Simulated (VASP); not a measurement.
# TlCl (Pm-3m) in VASP: notebook

Runs on TlCl. Level: PBEsol. Tasks: single point.

All numbers are computed with VASP 6.6.1; they aren't measurements. Logs are shortened: lines on timing, memory, paths and dates and some standing lists are left out, and cuts for length are marked.

### Step 1. The cell of the first run

The structure is cubic, space group Pm-3m (No. 221). The conventional cell has a = 3.808 Å, b = 3.808 Å, c = 3.808 Å, α = 90.00°, β = 90.00°, γ = 90.00°. Tl (site symmetry m-3m) has 8 Cl at 3.30 Å and 6 Tl at 3.81 Å within 4.3 Å. Cl (site symmetry m-3m) has 8 Tl at 3.30 Å and 6 Cl at 3.81 Å within 4.3 Å.

### Step 2. Single point, PBEsol (volume scaled by 0.98)

The input, INCAR:

```
SYSTEM = TlCl
PREC = Accurate ; ENCUT = 500
EDIFF = 1E-6 ; ISMEAR = -1
SIGMA = 0.05 ; LREAL = .FALSE.
LASPH = .TRUE. ; NELM = 120
ALGO = Normal ; ISIF = 2
LWAVE = .FALSE. ; LCHARG = .FALSE.
GGA = PS ; NBANDS = 17
GGA_COMPAT = .FALSE.
```

The input, KPOINTS:

```
Automatic mesh
0
G
  7 7 7
  0 0 0
```

The input, POSCAR:

```
TlCl
1.0
    3.8082676810      0.0000000000      0.0000000000
    0.0000000000      3.8082676810      0.0000000000
    0.0000000000      0.0000000000      3.8082676810
Tl Cl
1 1
Direct
    0.0000000000      0.0000000000      0.0000000000
    0.5000000000      0.5000000000      0.5000000000
```

Potentials or basis: VASP PAW PBE potentials, release 64 (Tl_d, Cl).

The run is started by

```
$ cat potpaw_PBE.64/Tl_d/POTCAR potpaw_PBE.64/Cl/POTCAR > POTCAR
$ mpirun -np 1 vasp_std > vasp.out
```

OUTCAR:

```text
SYSTEM = TlCl
   PREC = Accurate
   ENCUT = 500
   EDIFF = 1E-6
   ISMEAR = -1
   LREAL = .FALSE.
   LASPH = .TRUE.
   NELM = 120
   ISIF = 2
   GGA = PS

 ion  position               nearest neighbor table
   1  0.000  0.000  0.000-   2 3.30   2 3.30   2 3.30   2 3.30   2 3.30   2 3.30   2 3.30   2 3.30

   2  0.500  0.500  0.500-   1 3.30   1 3.30   1 3.30   1 3.30   1 3.30   1 3.30   1 3.30   1 3.30

  LATTYP: Found a simple cubic cell.
 ALAT       =     3.8082676810

  Lattice vectors:

 A1 = (   3.8082676810,   0.0000000000,   0.0000000000)
 A2 = (   0.0000000000,   3.8082676810,   0.0000000000)
 A3 = (   0.0000000000,   0.0000000000,   3.8082676810)

Analysis of symmetry for initial positions (statically):
=====================================================================
 Subroutine PRICEL returns:
 Original cell was already a primitive cell.

 Routine SETGRP: Setting up the symmetry group for a
 simple cubic supercell.

 Subroutine GETGRP returns: Found 48 space group operations
 (whereof 48 operations were pure point group operations)
 out of a pool of 48 trial point group operations.

The static configuration has the point symmetry O_h .

Analysis of symmetry for dynamics (positions and initial velocities):
=====================================================================
 Subroutine PRICEL returns:
 Original cell was already a primitive cell.

 Routine SETGRP: Setting up the symmetry group for a
 simple cubic supercell.

 Subroutine GETGRP returns: Found 48 space group operations
 (whereof 48 operations were pure point group operations)
 out of a pool of 48 trial point group operations.

The dynamic configuration has the point symmetry O_h .

 Subroutine INISYM returns: Found 48 space group operations
 (whereof 48 operations are pure point group operations),
 and found     1 'primitive' translations

----------------------------------------------------------------------------------------

                                     Primitive cell

  volume of cell :      55.2309

  direct lattice vectors                    reciprocal lattice vectors
     3.808267681  0.000000000  0.000000000     0.262586584  0.000000000  0.000000000
     0.000000000  3.808267681  0.000000000     0.000000000  0.262586584  0.000000000
     0.000000000  0.000000000  3.808267681     0.000000000  0.000000000  0.262586584

  length of vectors
     3.808267681  3.808267681  3.808267681     0.262586584  0.262586584  0.262586584

  position of ions in fractional coordinates (direct lattice)
     0.000000000  0.000000000  0.000000000
     0.500000000  0.500000000  0.500000000

  ion indices of the primitive-cell ions
   primitive index   ion index
                 1           1
                 2           2

----------------------------------------------------------------------------------------

 KPOINTS: Automatic mesh

Automatic generation of k-mesh.
 Grid dimensions read from file:
 generate k-points for:    7    7    7

 Generating k-lattice:

  Cartesian coordinates                     Fractional coordinates (reciprocal lattice)
     0.037512369  0.000000000  0.000000000     0.142857143  0.000000000  0.000000000
     0.000000000  0.037512369  0.000000000     0.000000000  0.142857143  0.000000000
     0.000000000  0.000000000  0.037512369     0.000000000  0.000000000  0.142857143

  Length of vectors
     0.037512369  0.037512369  0.037512369

  Shift w.r.t. Gamma in fractional coordinates (k-lattice)
     0.000000000  0.000000000  0.000000000

 Subroutine IBZKPT returns following result:
 ===========================================

 Found     20 irreducible k-points:

 Following reciprocal coordinates:
            Coordinates               Weight
  0.000000  0.000000  0.000000      1.000000
  0.142857  0.000000  0.000000      6.000000
  0.285714  0.000000  0.000000      6.000000
  0.428571  0.000000  0.000000      6.000000
  0.142857  0.142857  0.000000     12.000000
  0.285714  0.142857  0.000000     24.000000
[... 12 lines left out ...]
  0.428571  0.428571  0.285714     24.000000
  0.428571  0.428571  0.428571      8.000000
   k-points           NKPTS =     20   k-points in BZ     NKDIM =     20   number of bands    NBANDS=     17
   number of dos      NEDOS =    301   number of ions     NIONS =      2
   total plane-waves  NPLWV =  21952
   dimension x,y,z NGX =    28 NGY =   28 NGZ =   28
   dimension x,y,z NGXF=    56 NGYF=   56 NGZF=   56
   ions per type =               1   1
   NGX,Y,Z   is equivalent  to a cutoff of  12.22, 12.22, 12.22 a.u.
   NGXF,Y,Z  is equivalent  to a cutoff of  24.45, 24.45, 24.45 a.u.
 SYSTEM =  TlCl
   PREC   = accura    normal or accurate (medium, high low for compatibility)
   ISTART =      0    job   : 0-new  1-cont  2-samecut
   ICHARG =      2    charge: 1-file 2-atom 10-const
   ISPIN  =      1    spin polarized calculation?
   LNONCOLLINEAR =      F non collinear calculations
   LSORBIT =      F    spin-orbit coupling
[... 97 lines left out ...]
      2      -7.0995      2.00000
      3      -6.9459      2.00000
      4      -6.9370      2.00000
      5      -6.9370      2.00000
      6      -6.8440      2.00000
[... 9 lines left out ...]
     16      15.9733      0.00000
     17      16.9397      0.00000

 k-point     5 :       0.1429    0.1429    0.0000
  band No.  band energies     occupation
      1     -10.9721      2.00000
      2      -7.0934      2.00000
      3      -7.0584      2.00000
      4      -6.8818      2.00000
      5      -6.8697      2.00000
      6      -6.8639      2.00000
[... 9 lines left out ...]
     16      15.4359      0.00000
     17      15.9136      0.00000

 k-point     6 :       0.2857    0.1429    0.0000
  band No.  band energies     occupation
      1     -10.8680      2.00000
      2      -7.0810      2.00000
      3      -6.9840      2.00000
      4      -6.9087      2.00000
      5      -6.9038      2.00000
      6      -6.8616      2.00000
[... 9 lines left out ...]
     16      15.2521      0.00000
     17      15.6129      0.00000

 k-point     7 :       0.4286    0.1429    0.0000
  band No.  band energies     occupation
      1     -10.7804      2.00000
      2      -7.0744      2.00000
      3      -6.9325      2.00000
      4      -6.9302      2.00000
      5      -6.9228      2.00000
      6      -6.8579      2.00000
[... 9 lines left out ...]
     16      15.8561      0.00000
     17      16.0769      0.00000

 k-point     8 :       0.2857    0.2857    0.0000
  band No.  band energies     occupation
      1     -10.7912      2.00000
      2      -7.0495      2.00000
      3      -6.9199      2.00000
      4      -6.9094      2.00000
      5      -6.8999      2.00000
      6      -6.8912      2.00000
[... 9 lines left out ...]
     16      14.7871      0.00000
     17      15.2553      0.00000
[... 123 lines left out ...]
      1     -10.6967      2.00000
      2      -6.9940      2.00000
      3      -6.9635      2.00000
      4      -6.9147      2.00000
      5      -6.8877      2.00000
      6      -6.8539      2.00000
[... 9 lines left out ...]
     16      14.5686      0.00000
     17      16.7691      0.00000

 k-point    16 :       0.4286    0.4286    0.1429
  band No.  band energies     occupation
      1     -10.6492      2.00000
      2      -6.9721      2.00000
      3      -6.9503      2.00000
      4      -6.9398      2.00000
      5      -6.8975      2.00000
      6      -6.7949      2.00000
[... 9 lines left out ...]
     16      14.4445      0.00000
     17      16.7742      0.00000

 k-point    17 :       0.2857    0.2857    0.2857
  band No.  band energies     occupation
      1     -10.6857      2.00000
      2      -6.9668      2.00000
      3      -6.9668      2.00000
      4      -6.9100      2.00000
      5      -6.9100      2.00000
      6      -6.8826      2.00000
[... 9 lines left out ...]
     16      14.0793      0.00000
     17      18.3020      0.00000

 k-point    18 :       0.4286    0.2857    0.2857
  band No.  band energies     occupation
      1     -10.6247      2.00000
      2      -7.0044      2.00000
      3      -6.9635      2.00000
      4      -6.9076      2.00000
      5      -6.9064      2.00000
      6      -6.8368      2.00000
[... 9 lines left out ...]
     16      14.5757      0.00000
     17      18.5338      0.00000

 k-point    19 :       0.4286    0.4286    0.2857
  band No.  band energies     occupation
      1     -10.5648      2.00000
      2      -7.0113      2.00000
      3      -6.9979      2.00000
      4      -6.9514      2.00000
      5      -6.8710      2.00000
      6      -6.7924      2.00000
[... 9 lines left out ...]
     16      14.8849      0.00000
     17      19.0651      0.00000

 k-point    20 :       0.4286    0.4286    0.4286
  band No.  band energies     occupation
      1     -10.4937      2.00000
      2      -7.0428      2.00000
      3      -7.0428      2.00000
      4      -7.0145      2.00000
      5      -6.7906      2.00000
      6      -6.7906      2.00000
[... 9 lines left out ...]
     16      15.2429      0.00000
     17      20.0528      0.00000

------------------------ aborting loop because EDIFF is reached ----------------------------------------

  FORCE on cell =-STRESS in cart. coord.  units (eV):
  Direction    XX          YY          ZZ          XY          YZ          ZX
  --------------------------------------------------------------------------------------
  -------------------------------------------------------------------------------------
  Total       -0.3191428     -0.3191428     -0.3191428     -0.0000000     -0.0000000     -0.0000000
  in kB       -9.2579161     -9.2579161     -9.2579161     -0.0000000     -0.0000000     -0.0000000
  external PRESSURE =      -9.2579161 kB  Pullay stress =       0.0000000 kB

 VOLUME and BASIS-vectors are now :
 -----------------------------------------------------------------------------
  energy-cutoff  :      500.00
  volume of cell :       55.23
      direct lattice vectors                 reciprocal lattice vectors
     3.808267681  0.000000000  0.000000000     0.262586584  0.000000000  0.000000000
     0.000000000  3.808267681  0.000000000     0.000000000  0.262586584  0.000000000
     0.000000000  0.000000000  3.808267681     0.000000000  0.000000000  0.262586584

 POSITION                                       TOTAL-FORCE (eV/Angst)
 -----------------------------------------------------------------------------------
      0.00000      0.00000      0.00000         0.000000      0.000000      0.000000
      1.90413      1.90413      1.90413         0.000000      0.000000      0.000000
 -----------------------------------------------------------------------------------
    total drift:                               -0.000000      0.000000      0.000000

  FREE ENERGIE OF THE ION-ELECTRON SYSTEM (eV)
  ---------------------------------------------------
  free  energy   TOTEN  =        -6.4649149646 eV

  energy  without entropy=       -6.4649149646  energy(sigma->0) =       -6.46491496
```

Run time: 11 s. Hardware: 1 thread of AMD EPYC 7R13, shared host; peak memory 0.16 GiB.

What came out:

```yaml
Free_energy: -6.4649 eV
Pressure: -0.9 GPa
Band_gap_on_the_k_mesh: 2.39 eV, direct
```

Levels at points of the mesh, in eV from the valence-band top:
```csv
k point,band 7,band 8,band 9,band 10,band 11,band 12,band 13,band 14
"(0.00, 0.00, 0.00)",-4.48,-1.44,-1.44,-1.44,7.81,7.81,8.02,8.02
```

Caveat: the PAW data sets were made with another functional, which shifts forces and pressure a little; spin-orbit coupling is left out, which moves the levels of the heavy elements. A k mesh can miss the band edges.

### Step 3. Single point, PBEsol (volume scaled by 1.02)

The input, INCAR:

```
ALGO     = Normal         # electronic algorithm
EDIFF    = 1E-6           # SCF threshold, eV
ENCUT    = 500            # plane-wave cutoff, eV
GGA      = PS             # functional
GGA_COMPAT= False        
ISIF     = 2              # what is computed and relaxed
ISMEAR   = -1             # smearing method
LASPH    = True           # aspherical terms in the spheres
LCHARG   = False          # write CHGCAR
LREAL    = False          # projectors in reciprocal space
LWAVE    = False          # write WAVECAR
NBANDS   = 17             # bands
NELM     = 120            # most SCF steps
PREC     = Accurate       # precision mode
SIGMA    = 0.05           # smearing width, eV
```

The input, KPOINTS:

```
k-points
0
Gamma
  7 7 7
```

The input, POSCAR:

```
TlCl
1.0
    3.8593914685      0.0000000000      0.0000000000
    0.0000000000      3.8593914685      0.0000000000
    0.0000000000      0.0000000000      3.8593914685
Tl Cl
1 1
Direct
    0.0000000000      0.0000000000      0.0000000000
    0.5000000000      0.5000000000      0.5000000000
```

Potentials or basis: VASP PAW PBE potentials, release 64 (Tl_d, Cl).

The run is started by

```
$ cat potpaw_PBE.64/Tl_d/POTCAR potpaw_PBE.64/Cl/POTCAR > POTCAR
$ mpirun -np 1 vasp_std > vasp.out
```

Wall time 11 s (1 thread of AMD EPYC 7R13, shared host); peak memory 0.16 GiB.

It converged, with:

```yaml
Free_energy: -6.4462 eV
Pressure: -1.8 GPa
Band_gap_on_the_k_mesh: 2.45 eV, direct
```

Levels at points of the mesh, in eV from the valence-band top:
| k point | band 7 | band 8 | band 9 | band 10 | band 11 | band 12 | band 13 | band 14 |
| --- | --- | --- | --- | --- | --- | --- | --- | --- |
| (0.00, 0.00, 0.00) | -4.41 | -1.28 | -1.28 | -1.28 | 7.85 | 7.85 | 7.85 | 7.89 |

Caveat: the PAW data sets were made with another functional, which shifts forces and pressure a little; spin-orbit coupling is left out, which moves the levels of the heavy elements.

### Step 4. Single point, PBEsol (volume scaled by 1.04)

The input, INCAR:

```
SYSTEM = TlCl
PREC     = Accurate       ! precision mode
ENCUT    = 500            ! plane-wave cutoff, eV
EDIFF    = 1E-6           ! SCF threshold, eV
ISMEAR   = -1             ! smearing method
SIGMA    = 0.05           ! smearing width, eV
LREAL    = .False.        ! projectors in reciprocal space
LASPH    = .True.         ! aspherical terms in the spheres
NELM     = 120            ! most SCF steps
ALGO     = Normal         ! electronic algorithm
ISIF     = 2              ! what is computed and relaxed
LWAVE    = .False.        ! write WAVECAR
LCHARG   = .False.        ! write CHGCAR
GGA      = PS             ! functional
NBANDS   = 17             ! bands
GGA_COMPAT= .False.
```

The input, KPOINTS:

```
Automatic mesh
0
Gamma
  7 7 7
  0 0 0
```

The input, POSCAR:

```
TlCl
1.0
    3.8844531542      0.0000000000      0.0000000000
    0.0000000000      3.8844531542      0.0000000000
    0.0000000000      0.0000000000      3.8844531542
Tl Cl
1 1
Direct
    0.0000000000      0.0000000000      0.0000000000
    0.5000000000      0.5000000000      0.5000000000
```

The run is started by

```
$ cat potpaw_PBE.64/Tl_d/POTCAR potpaw_PBE.64/Cl/POTCAR > POTCAR
$ mpirun -np 1 vasp_std > vasp.out
```

Run time: 12 s. Hardware: 1 thread of AMD EPYC 7R13, shared host; peak memory 0.16 GiB.

Results (log left out):

```yaml
Free_energy: -6.4324 eV
Pressure: -2.2 GPa
Band_gap_on_the_k_mesh: 2.47 eV, direct
```

Levels at points of the mesh, in eV from the valence-band top:
```
           k point  band 8  band 9  band 10  band 11  band 12  band 13
(0.00, 0.00, 0.00)   -1.20   -1.20    -1.20     7.76     7.76     7.76
```

Caveat: the PAW data sets were made with another functional, which shifts forces and pressure a little; spin-orbit coupling is left out, which moves the levels of the heavy elements. A k mesh can miss the band edges.

### Step 5. Single point, PBEsol (volume scaled by 1.06)

The input, INCAR:

```
PREC = Accurate ; ENCUT = 500
EDIFF = 1E-6 ; ISMEAR = -1
SIGMA = 0.05 ; LREAL = F
LASPH = T ; NELM = 120
ALGO = Normal ; ISIF = 2
LWAVE = F ; LCHARG = F
GGA = PS ; NBANDS = 17
GGA_COMPAT = F
```

The input, KPOINTS:

```
regular mesh
0
Gamma
  7 7 7
```

The input, POSCAR:

```
TlCl
1.0
    3.9091955612      0.0000000000      0.0000000000
    0.0000000000      3.9091955612      0.0000000000
    0.0000000000      0.0000000000      3.9091955612
Tl Cl
1 1
Direct
    0.0000000000      0.0000000000      0.0000000000
    0.5000000000      0.5000000000      0.5000000000
```

The run is started by

```
$ cat potpaw_PBE.64/Tl_d/POTCAR potpaw_PBE.64/Cl/POTCAR > POTCAR
$ mpirun -np 1 vasp_std > vasp.out
```

It took 14 s on 1 thread of AMD EPYC 7R13, shared host; peak memory 0.17 GiB.

It converged, with:

```
Free energy            : -6.4162 eV
Pressure               : -2.5 GPa
Band gap on the k mesh : 2.49 eV, direct
```

Levels at points of the mesh, in eV from the valence-band top:
| k point | band 8 | band 9 | band 10 | band 11 | band 12 | band 13 |
| --- | --- | --- | --- | --- | --- | --- |
| (0.00, 0.00, 0.00) | -1.13 | -1.13 | -1.13 | 7.68 | 7.68 | 7.68 |

Caveat: the PAW data sets were made with another functional, which shifts forces and pressure a little; spin-orbit coupling is left out, which moves the levels of the heavy elements. A k mesh can miss the band edges.

### Step 6. The runs side by side

```csv
cell,gap on the mesh (eV),pressure (GPa)
"a = 3.808 Å, 2 atoms",2.39,-0.9
"a = 3.859 Å, 2 atoms",2.45,-1.8
"a = 3.884 Å, 2 atoms",2.47,-2.2
"a = 3.909 Å, 2 atoms",2.49,-2.5
```

Alike in all rows: task single point; level PBEsol; potentials or basis VASP PAW PBE potentials, release 64 (Tl_d, Cl); no spin polarisation; k mesh 7 × 7 × 7; cutoff (eV) 500; smearing fermi-dirac 0.05 eV.

Caveats: the PAW data sets were made with another functional, which shifts forces and pressure a little; spin-orbit coupling is left out, which moves the levels of the heavy elements.

Absolute energies hang on the potentials; compare differences alone.
